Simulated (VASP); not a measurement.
A run of VASP 6.6.1:

The input INCAR:

```
SYSTEM = Te2As
PREC = Accurate
ENCUT = 500
EDIFF = 1E-6
ISMEAR = 0
SIGMA = 0.2
LREAL = .FALSE.
LASPH = .TRUE.
NELM = 120
ALGO = Normal
ISIF = 2
LWAVE = .FALSE.
LCHARG = .FALSE.
GGA = PE
NBANDS = 16
GGA_COMPAT = .FALSE.
```

Contents of KPOINTS:

```
regular mesh
0
G
  6 6 3
  0 0 0
```

Contents of POSCAR:

```
Te2As
1.0
    3.5649757819     -1.8303683224      0.1909058960
    3.5649757819      1.8303683224      0.1909058960
   -0.3623296704      0.0000000000      7.0365212970
Te As
2 1
Direct
    0.6740440451      0.6740440451      0.2523592015
    0.3259559549      0.3259559549      0.7476407985
    0.0000000000      0.0000000000      0.0000000000
```

Potentials or basis: VASP PAW PBE potentials, release 64 (Te, As).

Command:

```bash
$ cat potpaw_PBE.64/Te/POTCAR potpaw_PBE.64/As/POTCAR > POTCAR
$ mpirun -np 1 vasp_std > vasp.out
```

Hardware: 1 thread of Intel Xeon 8481C, with other jobs on the host.

**Question.** Estimate the wall time of this run.

**Answer.** Wall time 52 s on 1 thread of Intel Xeon 8481C, with other jobs on the host, peak memory 0.23 GiB. Counts: scf iterations 11, k points 34.
